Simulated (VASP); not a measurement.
# CdTe in VASP: single point with PBEsol

Aim: the single point of CdTe with PBEsol.

All numbers are computed with VASP 6.6.1; they aren't measurements. Logs are shortened: lines on timing, memory, paths and dates and some standing lists are left out, and cuts for length are marked.

## Step 1: The cell of the first run

The typed cell holds 6 atoms: a = 4.523 Å, b = 4.523 Å, c = 10.267 Å, α = 90.00°, β = 90.00°, γ = 120.00°.

## Step 2: Single point, PBEsol

Contents of INCAR:

```
SYSTEM = CdTe
ALGO = Normal
EDIFF = 1E-6
ENCUT = 500
GGA = PS
GGA_COMPAT = .False.
ISIF = 2
ISMEAR = 0
LASPH = .True.
LCHARG = .False.
LREAL = .False.
LWAVE = .False.
NBANDS = 36
NELM = 120
PREC = Accurate
SIGMA = 0.01
```

Contents of KPOINTS:

```
k-points
0
Gamma
  9 9 4
  0 0 0
```

Contents of POSCAR:

```
CdTe
1.0
    4.5231402452      0.0000000000      0.0000000000
   -2.2615701226      3.9171543572      0.0000000000
    0.0000000000      0.0000000000     10.2665774879
Cd Te
3 3
Direct
    0.4999870708      0.0000000000      0.3333333333
    0.0000000000      0.4999870708      0.6666666667
    0.5000129292      0.5000129292      0.0000000000
    0.4999553513      0.0000000000      0.8333333333
    0.0000000000      0.4999553513      0.1666666667
    0.5000446487      0.5000446487      0.5000000000
```

Potentials or basis: VASP PAW PBE potentials, release 64 (Cd, Te).

Command:

```bash
$ cat potpaw_PBE.64/Cd/POTCAR potpaw_PBE.64/Te/POTCAR > POTCAR
$ mpirun -np 1 vasp_std > vasp.out
```

OUTCAR:

```text
SYSTEM = CdTe
   EDIFF = 1E-6
   ENCUT = 500
   GGA = PS
   ISIF = 2
   ISMEAR = 0
   LASPH = .True.
   LREAL = .False.
   NELM = 120
   PREC = Accurate

 ion  position               nearest neighbor table
   1  0.500  0.000  0.333-   5 2.84   6 2.84   5 2.84   6 2.84
   2  0.000  0.500  0.667-   4 2.84   6 2.84   4 2.84   6 2.84
   3  0.500  0.500  0.000-   4 2.84   5 2.84   4 2.84   5 2.84
   4  0.500  0.000  0.833-   2 2.84   3 2.84   2 2.84   3 2.84
   5  0.000  0.500  0.167-   1 2.84   3 2.84   1 2.84   3 2.84
   6  0.500  0.500  0.500-   1 2.84   2 2.84   1 2.84   2 2.84

  LATTYP: Found a hexagonal cell.
 ALAT       =     4.5231402452
 C/A-ratio  =     2.2697897769

  Lattice vectors:

 A1 = (   4.5231402452,   0.0000000000,   0.0000000000)
 A2 = (  -2.2615701226,   3.9171543572,   0.0000000000)
 A3 = (   0.0000000000,   0.0000000000,  10.2665774879)

Analysis of symmetry for initial positions (statically):
=====================================================================
 Subroutine PRICEL returns:
 Original cell was already a primitive cell.

 Routine SETGRP: Setting up the symmetry group for a
 hexagonal supercell.

 Subroutine GETGRP returns: Found  6 space group operations
 (whereof  2 operations were pure point group operations)
 out of a pool of 24 trial point group operations.

The static configuration has the point symmetry C_2 .
 The point group associated with its full space group is D_3 .

Analysis of symmetry for dynamics (positions and initial velocities):
=====================================================================
 Subroutine PRICEL returns:
 Original cell was already a primitive cell.

 Routine SETGRP: Setting up the symmetry group for a
 hexagonal supercell.

 Subroutine GETGRP returns: Found  6 space group operations
 (whereof  2 operations were pure point group operations)
 out of a pool of 24 trial point group operations.

The dynamic configuration has the point symmetry C_2 .
 The point group associated with its full space group is D_3 .

 Subroutine INISYM returns: Found  6 space group operations
 (whereof  2 operations are pure point group operations),
 and found     1 'primitive' translations

----------------------------------------------------------------------------------------

                                     Primitive cell
[... 93 lines left out ...]
   ISPIN  =      1    spin polarized calculation?
   LNONCOLLINEAR =      F non collinear calculations
   LSORBIT =      F    spin-orbit coupling
   LASPH  =      T    aspherical Exc in radial PAW
   ENCUT  =  500.0 eV  36.75 Ry    6.06 a.u.   8.25  8.25 18.72*2*pi/ulx,y,z
   NELM   =    120;   NELMIN=  2; NELMDL= -5     # of ELM steps
   EDIFF  = 0.1E-05   stopping-criterion for ELM
   LREAL  =      F    real-space projection
[... 7 lines left out ...]
   TEBEG  =    0.0;   TEEND  =   0.0 temperature during run
   PSTRESS=    0.0 pullay stress
   NELECT =      54.0000    total number of electrons
   NUPDOWN=      -1.0000    fix difference up-down
   EMIN   =  10.00;   EMAX   =-10.00  energy-range for DOS
   EFERMI =   0.00;   METHOD = LEGACY
   ISMEAR =     0;   SIGMA  =   0.01  broadening in eV -4-tet -1-fermi 0-gaus
   EFERMI_NEDOS =   21; number of points for ismear=-14 and -15
   IALGO  =     38    algorithm
   IMIX   =      4    mixing-type and parameters
     AMIX     =   0.40;   BMIX     =  1.00
     AMIX_MAG =   1.60;   BMIX_MAG =  1.00
  volume/ion in A,a.u.               =      30.32       204.59
  Fermi-wavevector in a.u.,A,eV,Ry     =   1.092095  2.063761 16.227295  1.192673
  Thomas-Fermi vector in A             =   2.228354
   LORBIT       =      0    0 simple, 1 ext, 2 COOP (PROOUT), +10 PAW based schemes
   GGA     = PS    functional components
   LHFCALC =     F    Hartree Fock is set to
   AEXX    =    0.0000 exact exchange contribution
   IVDW    =     0    specifies the selected vdW correction
   LEPSILON=     F    determine dielectric tensor
   LRPA    =     F    only Hartree local field effects (RPA)
 non-spin polarized calculation
 Gauss-broadening in eV      SIGMA  =   0.01
  energy-cutoff  :      500.00
  volume of cell :      181.90
 maximum number of plane-waves:      4638
 NGX is ok and might be reduce to    36

 number of electron      53.9999991 magnetization

 Free energy of the ion-electron system (eV)
  ---------------------------------------------------
  ext. energy  EPLUGINS =         0.00000000
  ---------------------------------------------------
  free energy    TOTEN  =       -15.97795888 eV

  energy without entropy =      -15.97795888  energy(sigma->0) =      -15.97795888

 E-fermi :   3.4008     XC(G=0):  -9.4801

 val. band max:        3.3578223063   @ k =   0.0000   0.0000   0.5000
 cond. band min:       3.4539419174   @ k =   0.0000   0.0000   0.0000
 fundamental gap:      0.0961196111
 Fermi energy:         3.4008399793

 k-point     1 :       0.0000    0.0000    0.0000
  band No.  band energies     occupation
      1      -8.3763      2.00000
      2      -7.6867      2.00000
      3      -7.6867      2.00000
      4      -5.2776      2.00000
      5      -5.2776      2.00000
      6      -5.1074      2.00000
[... 925 lines left out ...]
     35       8.5402      0.00000
     36       9.0842      0.00000

 [... further k-points ...]

------------------------ aborting loop because EDIFF is reached ----------------------------------------

  FORCE on cell =-STRESS in cart. coord.  units (eV):
  Direction    XX          YY          ZZ          XY          YZ          ZX
  --------------------------------------------------------------------------------------
  -------------------------------------------------------------------------------------
  Total        0.2025254      0.2025254      0.2114808     -0.0000000      0.0000000      0.0000000
  in kB        1.7838309      1.7838309      1.8627092     -0.0000000      0.0000000      0.0000000
  external PRESSURE =       1.8101237 kB  Pullay stress =       0.0000000 kB

 VOLUME and BASIS-vectors are now :
 -----------------------------------------------------------------------------
  energy-cutoff  :      500.00
  volume of cell :      181.90
      direct lattice vectors                 reciprocal lattice vectors
     4.523140245  0.000000000  0.000000000     0.221085340  0.127643681  0.000000000
    -2.261570123  3.917154357  0.000000000     0.000000000  0.255287361  0.000000000
     0.000000000  0.000000000 10.266577488     0.000000000  0.000000000  0.097403443

 POSITION                                       TOTAL-FORCE (eV/Angst)
 -----------------------------------------------------------------------------------
      2.26151      0.00000      3.42219        -0.000285      0.000000      0.000000
     -1.13076      1.95853      6.84438         0.000143     -0.000247     -0.000000
      1.13081      1.95863      0.00000         0.000143      0.000247      0.000000
      2.26137      0.00000      8.55548         0.000560      0.000000     -0.000000
     -1.13068      1.95840      1.71110        -0.000280      0.000485      0.000000
      1.13089      1.95875      5.13329        -0.000280     -0.000485      0.000000
 -----------------------------------------------------------------------------------
    total drift:                               -0.000000      0.000000      0.000000

  FREE ENERGIE OF THE ION-ELECTRON SYSTEM (eV)
  ---------------------------------------------------
  free  energy   TOTEN  =       -15.9779588767 eV

  energy  without entropy=      -15.9779588767  energy(sigma->0) =      -15.97795888
```

stdout:

```text
POSCAR found type information on POSCAR CdTe
 POSCAR found :  2 types and       6 ions
 scaLAPACK will be used
 -----------------------------------------------------------------------------
|                                                                             |
|                                                                             |
|     You enforced a specific xc type in the INCAR file but a different       |
|     I HOPE YOU KNOW WHAT YOU ARE DOING!                                     |
|                                                                             |
 -----------------------------------------------------------------------------

 LDA part: xc-table for (Slater+PW92), standard interpolation
 POSCAR, INCAR and KPOINTS ok, starting setup
 FFT: planning ... GRIDC
 FFT: planning ... GRID_SOFT
 FFT: planning ... GRID
 WAVECAR not read
 entering main loop
```

It took 6.8 min on 1 thread of Oxide Virtual Turin-like, shared host; peak memory 0.4 GiB.

What came out:

```yaml
Free_energy: -15.9780 eV
Pressure: 0.2 GPa
Band_gap_on_the_k_mesh: 0.10 eV (least direct gap 0.16 eV)
```

Caveat: semilocal functionals underestimate gaps, and a narrow one can read as zero; the PAW data sets were made with another functional, which shifts forces and pressure a little; spin-orbit coupling is left out, which moves the levels of the heavy elements.
